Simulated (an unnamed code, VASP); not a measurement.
## Tl: VASP beside the unnamed code

Contents of INCAR:

```
SYSTEM = Tl
ALGO = Fast
EDIFF = 1E-6
ENCUT = 520
GGA = PS
ISIF = 2
ISMEAR = 0
LASPH = .TRUE.
LCHARG = .FALSE.
LREAL = .FALSE.
LWAVE = .FALSE.
NBANDS = 12
NELM = 60
PREC = Accurate
SIGMA = 0.15
```

The input KPOINTS:

```
k-points
0
G
  18 18 18
  0 0 0
```

File POSCAR:

```
Tl
1.0
   -1.9895250000      1.9895250000      1.9410000000
    1.9895250000     -1.9895250000      1.9410000000
    1.9895250000      1.9895250000     -1.9410000000
Tl
1
Direct
    0.0000000000      0.0000000000      0.0000000000
```

Input for the unnamed code:

```yaml
crystal:
  lattice:
    - [-1.989525, 1.989525, 1.941]
    - [1.989525, -1.989525, 1.941]
    - [1.989525, 1.989525, -1.941]
  atoms:
    - { symbol: Tl, position: [0.0, 0.0, 0.0] }
basis:
  ecutwfc: 420
kpoints:
  mp_grid: { grid: [18, 18, 18] }
hamiltonian:
  xc: pbesol
scf:
  occupations: { method: gaussian, width: 0.15 }
output:
  forces: true
  stress: true
  eigenvalues: true
```

Change from the starting cell: strain +0.025 along x and y, +0.000 along z, atoms carried along.

Alike in both runs: task single point; functional PBEsol; k mesh 18 × 18 × 18; occupations gaussian, width 0.15 eV; no spin polarisation.

```csv
,VASP,unnamed code
version,VASP 6.6.1,unnamed code
potentials or method,"VASP PAW PBE potentials, release 64 (Tl_d)","scalar-relativistic, plane waves, PAW"
plane-wave cutoff (eV),520,420
valence electrons in the cell,13,13
```

VASP gave:

```
gap on the k mesh at the Fermi level (eV)                     : none
pressure (GPa)                                                : -2.3
traceless stress, the component that is largest in VASP (GPa) : 0.08
```

Question: Estimate the unnamed code's values.

Answer: gap on the k mesh at the Fermi level (eV): none; pressure (GPa): -2.2; traceless stress, the component that is largest in VASP (GPa): 0.08.

VASP's potentials were made for PBE, not for PBEsol. A gap of «none» marks a metal or a gap that the smearing closes. The functional is the same, so the differences come from potentials, cutoffs and numerics.

Spin-orbit coupling is off throughout.

Run times:

|  | VASP | unnamed code |
| --- | --- | --- |
| wall time | not given | 5.8 s |
| run on | 1 core | 1 thread |
| processor | Intel Xeon 6975P-C (Granite Rapids) | Arm Neoverse V2 |
| launch command | `mpirun -np 1 vasp_std > vasp.out` | `dft run input.yaml --threads 1 --pin off --max-ram 2560MiB --backend cpu --events-out ev --progress --plain --runs-dir out` |

Each run was timed once on a shared host, so it is rough. A time includes anything else that the run computed. The unnamed code was a development build.
